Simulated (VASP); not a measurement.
# Sn (C2/c) in VASP: further runs

The runs below take Sn through single point, with HSE06, PBE.

Program: VASP 6.6.1. These are calculated values, not measurements. Logs are shortened: lines on timing, memory, paths and dates and some standing lists are left out, and cuts for length are marked.

### Step 1. The cell of the first run

The typed cell holds 2 atoms: a = 4.507 Å, b = 4.507 Å, c = 4.504 Å, α = 97.25°, β = 97.25°, γ = 138.32°.

### Step 2. Single point, HSE06

POSCAR reads:

```
Sn
1.0
   -2.9773321019      2.9790067395      1.6030901641
    2.9790067395     -2.9773321019      1.6030901641
    2.9770686048      2.9770686048     -1.6000204619
Sn
2
Direct
    0.0000231878      0.9999768122      1.0000000000
    0.7499768122      0.2500231878      0.5000000000
```

INCAR.step1 reads:

```
SYSTEM = Sn
ALGO     = Normal         ! electronic algorithm
EDIFF    = 1E-5           ! SCF threshold, eV
ENCUT    = 520            ! plane-wave cutoff, eV
GGA      = PE             ! functional
ISIF     = 2              ! what is computed and relaxed
ISMEAR   = -1             ! smearing method
KPAR     = 4            
LASPH    = .True.         ! aspherical terms in the spheres
LCHARG   = .False.        ! write CHGCAR
LREAL    = .False.        ! projectors in reciprocal space
LWAVE    = .True.         ! write WAVECAR
NBANDS   = 21             ! bands
NELM     = 80             ! most SCF steps
PREC     = Accurate       ! precision mode
SIGMA    = 0.1            ! smearing width, eV
```

INCAR.step2 reads:

```
SYSTEM = Sn
ALGO     = Normal         ! electronic algorithm
EDIFF    = 1E-6           ! SCF threshold, eV
ENCUT    = 520            ! plane-wave cutoff, eV
GGA      = PE             ! functional
HFSCREEN = 0.2079         ! screening, 1/A
ISIF     = 2              ! what is computed and relaxed
ISMEAR   = -1             ! smearing method
ISTART   = 1            
KPAR     = 4            
LASPH    = .True.         ! aspherical terms in the spheres
LCHARG   = .False.        ! write CHGCAR
LHFCALC  = .True.         ! exact exchange
LREAL    = .False.        ! projectors in reciprocal space
LWAVE    = .False.        ! write WAVECAR
NBANDS   = 21             ! bands
NELM     = 80             ! most SCF steps
PREC     = Accurate       ! precision mode
PRECFOCK = Normal       
SIGMA    = 0.1            ! smearing width, eV
```

KPOINTS reads:

```
k-points
0
Gamma
  6 6 4
  0 0 0
```

Potentials or basis: VASP PAW PBE potentials, release 64 (Sn_d).

Run with:

```bash
cat potpaw_PBE.64/Sn_d/POTCAR > POTCAR
cp INCAR.step1 INCAR
mpirun -np 4 vasp_std > vasp.out
cp INCAR.step2 INCAR
mpirun -np 4 vasp_std > vasp.out
```

OUTCAR:

```text
SYSTEM = Sn
   EDIFF = 1E-6
   ENCUT = 520
   GGA = PE
   HFSCREEN = 0.2079
   ISIF = 2
   ISMEAR = -1
   ISTART = 1
   LASPH = .True.
   LHFCALC = .True.
   LREAL = .False.
   NELM = 80
   PREC = Accurate
   PRECFOCK = Normal

 ion  position               nearest neighbor table
   1  0.000  1.000  0.000-   2 3.08   2 3.08   2 3.08   2 3.08
   2  0.750  0.250  0.500-   1 3.08   1 3.08   1 3.08   1 3.08

  LATTYP: Found a base centered monoclinic cell.
 ALAT       =     3.2061812029
 B/A-ratio  =     2.6272798194
 C/A-ratio  =     1.4047838616
 COS(beta)  =    -0.3545544100

  Lattice vectors:

 A1 = (  -2.9773321019,   2.9790067395,   1.6030901641)
 A2 = (   2.9790067395,  -2.9773321019,   1.6030901641)
 A3 = (   2.9770686048,   2.9770686048,  -1.6000204619)

Analysis of symmetry for initial positions (statically):
=====================================================================
 Subroutine PRICEL returns:
 Original cell was already a primitive cell.

 Routine SETGRP: Setting up the symmetry group for a
 base centered monoclinic supercell.

 Subroutine GETGRP returns: Found  4 space group operations
 (whereof  2 operations were pure point group operations)
 out of a pool of  4 trial point group operations.

The static configuration has the point symmetry C_2 .
 The point group associated with its full space group is C_2h.

Analysis of symmetry for dynamics (positions and initial velocities):
=====================================================================
 Subroutine PRICEL returns:
 Original cell was already a primitive cell.

 Routine SETGRP: Setting up the symmetry group for a
 base centered monoclinic supercell.

 Subroutine GETGRP returns: Found  4 space group operations
 (whereof  2 operations were pure point group operations)
 out of a pool of  4 trial point group operations.

The dynamic configuration has the point symmetry C_2 .
 The point group associated with its full space group is C_2h.

 Subroutine INISYM returns: Found  4 space group operations
 (whereof  2 operations are pure point group operations),
 and found     1 'primitive' translations

----------------------------------------------------------------------------------------

[... 93 lines left out ...]
   LREAL  =      F    real-space projection
   EDIFFG = 0.1E-04   stopping-criterion for IOM
   NSW    =      0    number of steps for IOM
   IBRION =     -1    ionic relax: 0-MD 1-quasi-New 2-CG
   NFREE  =      0    steps in history (QN), initial steepest desc. (CG)
   ISIF   =      2    stress and relaxation
   ISYM   =      3    0-nonsym 1-usesym 2-fastsym
   POTIM  = 0.5000    time-step for ionic-motion
   TEBEG  =    0.0;   TEEND  =   0.0 temperature during run
   PSTRESS=    0.0 pullay stress
   NELECT =      28.0000    total number of electrons
   NUPDOWN=      -1.0000    fix difference up-down
   EMIN   =  10.00;   EMAX   =-10.00  energy-range for DOS
   EFERMI =   0.00;   METHOD = LEGACY
   ISMEAR =    -1;   SIGMA  =   0.10  broadening in eV -4-tet -1-fermi 0-gaus
   EFERMI_NEDOS =   21; number of points for ismear=-14 and -15
   IALGO  =     38    algorithm
   IMIX   =      1    mixing-type and parameters
     AMIX     =   0.40;   BMIX     =  1.00
     AMIX_MAG =   1.60;   BMIX_MAG =  1.00
  volume/ion in A,a.u.               =      28.43       191.89
  Fermi-wavevector in a.u.,A,eV,Ry     =   1.292711  2.442870 22.736723  1.671102
  Thomas-Fermi vector in A             =   2.424402
   LORBIT       =      0    0 simple, 1 ext, 2 COOP (PROOUT), +10 PAW based schemes
   GGA     = PE    functional components
   LHFCALC =     T    Hartree Fock is set to
   PRECFOCK=normal    Normal, Fast or Accurate (Low or Medium for compatibility)
   ENCUT4O =  -1.0   cutoff for four orbital integrals eV
   NKREDX  =     1    reduce k-point grid by
   NKREDY  =     1    reduce k-point grid by
   NKREDZ  =     1    reduce k-point grid by
   AEXX    =    0.2500 exact exchange contribution
   HFSCREEN=    0.2079 screening length (either q_TF or 0.3 A-1)
   HFSCREENC=   0.2079 screening length for correlation (either q_TF or 0.3 A-1)
   ENCUTFOCK=  -1.0 apply spherical cutoff to Coloumb kernel
   IVDW    =     0    specifies the selected vdW correction
   LEPSILON=     F    determine dielectric tensor
   LRPA    =     F    only Hartree local field effects (RPA)
 non-spin polarized calculation
  energy-cutoff  :      520.00
  volume of cell :       56.87
 maximum number of plane-waves:      1547
 NGX is ok and might be reduce to    36

 number of electron      27.9999994 magnetization

 Free energy of the ion-electron system (eV)
  ---------------------------------------------------
  ext. energy  EPLUGINS =         0.00000000
  ---------------------------------------------------
  free energy    TOTEN  =        -8.86407198 eV

  energy without entropy =       -8.83668619  energy(sigma->0) =       -8.85037908

 E-fermi :   7.4351     XC(G=0):  -8.3755

 val. band max:        7.3590777042   @ k =  -0.3333   0.0000   0.2500
 cond. band min:       7.5067618256   @ k =  -0.1667  -0.1667   0.2500
 fundamental gap:      0.1476841213
 Fermi energy:         7.4351429159

 k-point     1 :       0.0000    0.0000    0.0000
  band No.  band energies     occupation
      1     -16.5918      2.00000
      2     -16.5353      2.00000
      3     -16.4868      2.00000
      4     -16.4758      2.00000
      5     -16.3371      2.00000
      6     -16.3348      2.00000
[... 565 lines left out ...]
     20      18.5162      0.00000
     21      18.6090      0.00000

 [... further k-points ...]

------------------------ aborting loop because EDIFF is reached ----------------------------------------

  FORCE on cell =-STRESS in cart. coord.  units (eV):
  Direction    XX          YY          ZZ          XY          YZ          ZX
  --------------------------------------------------------------------------------------
  -------------------------------------------------------------------------------------
  Total       -0.7048563     -0.7048563     -0.7848904      0.0806748      0.1477603      0.1477606
  in kB      -19.8578893    -19.8578893    -22.1126866      2.2728467      4.1628460      4.1628544
  external PRESSURE =     -20.6094884 kB  Pullay stress =       0.0000000 kB

 VOLUME and BASIS-vectors are now :
 -----------------------------------------------------------------------------
  energy-cutoff  :      520.00
  volume of cell :       56.87
      direct lattice vectors                 reciprocal lattice vectors
    -2.977332102  2.979006739  1.603090164    -0.000153283  0.167735084  0.311810085
     2.979006739 -2.977332102  1.603090164     0.167735084 -0.000153283  0.311810085
     2.977068605  2.977068605 -1.600020462     0.167903313  0.167903313 -0.000175397

 POSITION                                       TOTAL-FORCE (eV/Angst)
 -----------------------------------------------------------------------------------
      2.97887     -2.97719      1.60309        -0.033994      0.033994      0.000000
      0.00043      2.97832      0.80308         0.033994     -0.033994     -0.000000
 -----------------------------------------------------------------------------------
    total drift:                                0.000000      0.000000      0.000000

  FREE ENERGIE OF THE ION-ELECTRON SYSTEM (eV)
  ---------------------------------------------------
  free  energy   TOTEN  =        -8.8640719776 eV

  energy  without entropy=       -8.8366861873  energy(sigma->0) =       -8.85037908
```

Wall time 51 min (4 MPI ranks of Intel Xeon 6975P-C (Granite Rapids), shared host); peak memory 0.35 GiB.

What came out:

| Item | Value |
| --- | --- |
| Free energy | -8.8641 eV |
| Pressure | -2.1 GPa |
| Largest force | 0.048 eV/Å |
| Band gap on the k mesh | zero (bands 14 and 15 overlap by 4.03 eV) |

Forces on the atoms (eV/Å):
```
Sn  -0.034  0.034  0.000
Sn   0.034 -0.034  0.000
```

Stress tensor (GPa, compression positive):
```
-1.99  0.23  0.42
 0.23 -1.99  0.42
 0.42  0.42 -2.21
```

Levels at points of the mesh, in eV from the Fermi level:
```tsv
k point	band 10	band 11	band 12	band 13	band 14	band 15	band 16	band 17	band 18	band 19
(0.00, 0.00, 0.00)	-23.59	-12.25	-4.27	-2.32	-2.31	3.14	6.50	6.50	7.35	7.51
(0.50, 0.00, 0.00)	-23.64	-7.65	-5.96	-2.61	-1.99	-1.31	2.45	3.04	4.84	7.49
(0.50, 0.50, 0.00)	-23.70	-9.86	-9.85	0.47	0.47	1.56	1.56	6.58	6.62	10.03
(0.00, 0.00, 0.50)	-23.70	-9.86	-9.86	0.48	0.48	1.55	1.55	6.60	6.60	10.05
(0.50, 0.00, 0.50)	-23.64	-7.63	-5.95	-2.63	-2.01	-1.32	2.45	3.01	4.83	7.50
(0.50, 0.50, 0.50)	-23.76	-8.46	-8.46	-5.32	-5.32	5.58	5.58	9.63	9.63	13.05
```

Caveat: the k points lie up to 0.37 Å⁻¹ apart, too coarse for converged energies and pressures of a metal; the PAW data sets were made with another functional, which shifts forces and pressure a little; spin-orbit coupling is left out, which moves the levels of the heavy elements.

### Step 3. Single point, PBE

INCAR reads:

```
  PREC = Accurate
  ENCUT = 520
  EDIFF = 1E-7
  ISMEAR = 1
  SIGMA = 0.03
  LREAL = False
  LASPH = True
  NELM = 100
  ALGO = Normal
  ISIF = 2
  LWAVE = False
  LCHARG = True
  GGA = PE
  LELF = True
  LVHAR = True
  NBANDS = 21
```

KPOINTS reads:

```
Automatic mesh
0
Gamma
  11 11 8
```

POSCAR reads:

```
Sn
1.0
   -2.9773321013      2.9790067394      1.6030901642
    2.9790067394     -2.9773321013      1.6030901642
    2.9770686044      2.9770686044     -1.6000204610
Sn
2
Direct
    0.0000231878      0.9999768122      0.0000000000
    0.7499768122      0.2500231878      0.5000000000
```

Potentials or basis: VASP PAW PBE potentials, release 64 (Sn_d).

Run with:

```bash
cat potpaw_PBE.64/Sn_d/POTCAR > POTCAR
mpirun -np 1 vasp_std > vasp.out
```

OUTCAR:

```text
PREC = Accurate
   ENCUT = 520
   EDIFF = 1E-7
   ISMEAR = 1
   LREAL = False
   LASPH = True
   NELM = 100
   ISIF = 2
   GGA = PE

 ion  position               nearest neighbor table
   1  0.000  1.000  0.000-   2 3.08   2 3.08   2 3.08   2 3.08
   2  0.750  0.250  0.500-   1 3.08   1 3.08   1 3.08   1 3.08

  LATTYP: Found a base centered monoclinic cell.
 ALAT       =     3.2061812031
 B/A-ratio  =     2.6272798189
 C/A-ratio  =     1.4047838613
 COS(beta)  =    -0.3545544096

  Lattice vectors:

 A1 = (  -2.9773321013,   2.9790067394,   1.6030901642)
 A2 = (   2.9790067394,  -2.9773321013,   1.6030901642)
 A3 = (   2.9770686044,   2.9770686044,  -1.6000204610)

Analysis of symmetry for initial positions (statically):
=====================================================================
 Subroutine PRICEL returns:
 Original cell was already a primitive cell.

 Routine SETGRP: Setting up the symmetry group for a
 base centered monoclinic supercell.

 Subroutine GETGRP returns: Found  4 space group operations
 (whereof  2 operations were pure point group operations)
 out of a pool of  4 trial point group operations.

The static configuration has the point symmetry C_2 .
 The point group associated with its full space group is C_2h.

Analysis of symmetry for dynamics (positions and initial velocities):
=====================================================================
 Subroutine PRICEL returns:
 Original cell was already a primitive cell.

 Routine SETGRP: Setting up the symmetry group for a
 base centered monoclinic supercell.

 Subroutine GETGRP returns: Found  4 space group operations
 (whereof  2 operations were pure point group operations)
 out of a pool of  4 trial point group operations.

The dynamic configuration has the point symmetry C_2 .
 The point group associated with its full space group is C_2h.
[... 112 lines left out ...]
   EMIN   =  10.00;   EMAX   =-10.00  energy-range for DOS
   EFERMI =   0.00;   METHOD = LEGACY
   ISMEAR =     1;   SIGMA  =   0.03  broadening in eV -4-tet -1-fermi 0-gaus
   EFERMI_NEDOS =   21; number of points for ismear=-14 and -15
   IALGO  =     38    algorithm
   IMIX   =      4    mixing-type and parameters
     AMIX     =   0.40;   BMIX     =  1.00
     AMIX_MAG =   1.60;   BMIX_MAG =  1.00
  volume/ion in A,a.u.               =      28.43       191.89
  Fermi-wavevector in a.u.,A,eV,Ry     =   1.292711  2.442870 22.736723  1.671102
  Thomas-Fermi vector in A             =   2.424402
   LORBIT       =      0    0 simple, 1 ext, 2 COOP (PROOUT), +10 PAW based schemes
   GGA     = PE    functional components
   LHFCALC =     F    Hartree Fock is set to
   AEXX    =    0.0000 exact exchange contribution
   IVDW    =     0    specifies the selected vdW correction
   LEPSILON=     F    determine dielectric tensor
   LRPA    =     F    only Hartree local field effects (RPA)
 non-spin polarized calculation
 Methfessel and Paxton  Order N= 1 SIGMA  =   0.03
  energy-cutoff  :      520.00
  volume of cell :       56.87
 maximum number of plane-waves:      1549
 NGX is ok and might be reduce to    36

 number of electron      27.9999994 magnetization

 Free energy of the ion-electron system (eV)
  ---------------------------------------------------
  ext. energy  EPLUGINS =         0.00000000
  ---------------------------------------------------
  free energy    TOTEN  =        -7.61954387 eV

  energy without entropy =       -7.61949092  energy(sigma->0) =       -7.61952622

 E-fermi :   7.3841     XC(G=0): -10.0868

 val. band max:        7.3823666560   @ k =   0.2727   0.2727   0.5000
 cond. band min:       7.3999780113   @ k =   0.3636   0.0000   0.1250
 fundamental gap:      0.0176113553
 Fermi energy:         7.3840820708

 k-point     1 :       0.0000    0.0000    0.0000
  band No.  band energies     occupation
      1     -14.1793      2.00000
      2     -14.1200      2.00000
      3     -14.0712      2.00000
      4     -14.0687      2.00000
      5     -13.9312      2.00000
      6     -13.9307      2.00000
[... 565 lines left out ...]
     20      17.4689      0.00000
     21      17.6342      0.00000

 [... further k-points ...]

------------------------ aborting loop because EDIFF is reached ----------------------------------------

  FORCE on cell =-STRESS in cart. coord.  units (eV):
  Direction    XX          YY          ZZ          XY          YZ          ZX
  --------------------------------------------------------------------------------------
  -------------------------------------------------------------------------------------
  Total       -0.0149554     -0.0149554     -0.0818931      0.0422888     -0.0238839     -0.0238838
  in kB       -0.4213374     -0.4213374     -2.3071703      1.1913996     -0.6728801     -0.6728780
  external PRESSURE =      -1.0499484 kB  Pullay stress =       0.0000000 kB

 VOLUME and BASIS-vectors are now :
 -----------------------------------------------------------------------------
  energy-cutoff  :      520.00
  volume of cell :       56.87
      direct lattice vectors                 reciprocal lattice vectors
    -2.977332101  2.979006739  1.603090164    -0.000153283  0.167735084  0.311810085
     2.979006739 -2.977332101  1.603090164     0.167735084 -0.000153283  0.311810085
     2.977068604  2.977068604 -1.600020461     0.167903313  0.167903313 -0.000175397

 POSITION                                       TOTAL-FORCE (eV/Angst)
 -----------------------------------------------------------------------------------
      2.97887     -2.97719      1.60309        -0.003560      0.003560     -0.000000
      0.00043      2.97832      0.80308         0.003560     -0.003560      0.000000
 -----------------------------------------------------------------------------------
    total drift:                                0.000000     -0.000000      0.000000

  FREE ENERGIE OF THE ION-ELECTRON SYSTEM (eV)
  ---------------------------------------------------
  free  energy   TOTEN  =        -7.6195438708 eV

  energy  without entropy=       -7.6194909178  energy(sigma->0) =       -7.61952622
```

OSZICAR:

```text
N       E                     dE             d eps       ncg     rms          rms(c)
DAV:   1     0.222571980361E+03    0.22257E+03   -0.14418E+04 11463   0.204E+03
DAV:   2     0.155551268770E+02   -0.20702E+03   -0.20292E+03 11445   0.454E+02
DAV:   3    -0.688768508968E+01   -0.22443E+02   -0.22268E+02 13208   0.135E+02
DAV:   4    -0.760614774271E+01   -0.71846E+00   -0.71815E+00 12788   0.268E+01
DAV:   5    -0.763549765175E+01   -0.29350E-01   -0.29349E-01 16222   0.509E+00    0.218E+00
DAV:   6    -0.762211259502E+01    0.13385E-01   -0.30696E-02 15342   0.241E+00    0.122E+00
DAV:   7    -0.761954755807E+01    0.25650E-02   -0.17502E-02 15345   0.182E+00    0.161E-01
DAV:   8    -0.761953678858E+01    0.10769E-04   -0.18642E-03 13772   0.567E-01    0.379E-02
DAV:   9    -0.761954452364E+01   -0.77351E-05   -0.58310E-05 15389   0.676E-02    0.116E-02
DAV:  10    -0.761954389291E+01    0.63074E-06   -0.68371E-06 14538   0.350E-02    0.112E-03
DAV:  11    -0.761954405630E+01   -0.16339E-06   -0.27585E-07 11543   0.662E-03    0.781E-04
DAV:  12    -0.761954380876E+01    0.24754E-06   -0.54304E-08  7395   0.290E-03    0.265E-04
DAV:  13    -0.761954387077E+01   -0.62011E-07   -0.14379E-08  6725   0.160E-03
   1 F= -.76195439E+01 E0= -.76195262E+01  d E =-.529530E-04
```

stdout:

```text
POSCAR found type information on POSCAR Sn
 POSCAR found :  1 types and       2 ions
 scaLAPACK will be used
 LDA part: xc-table for (Slater+PW92), standard interpolation
 POSCAR, INCAR and KPOINTS ok, starting setup
 FFT: planning ... GRIDC
 FFT: planning ... GRID_SOFT
 FFT: planning ... GRID
 WAVECAR not read
 entering main loop
```

It took 2.2 min on 1 thread of Intel Xeon 6975P-C (Granite Rapids), shared host; peak memory 0.38 GiB.

Results:

- Free energy: -7.6195 eV
- Pressure: -0.1 GPa
- Largest force: 0.005 eV/Å
- Band gap on the k mesh: zero (bands 14 and 15 overlap by 3.51 eV)

Forces on the atoms (eV/Å):
```
Sn  -0.004  0.004  0.000
Sn   0.004 -0.004  0.000
```

Stress tensor (GPa, compression positive):
```
-0.04  0.12 -0.07
 0.12 -0.04 -0.07
-0.07 -0.07 -0.23
```

Caveat: spin-orbit coupling is left out, which moves the levels of the heavy elements.

(Part 1 of 2 ends here.)

The gap in the log of VASP goes by the Fermi energy; the results here count the filled bands.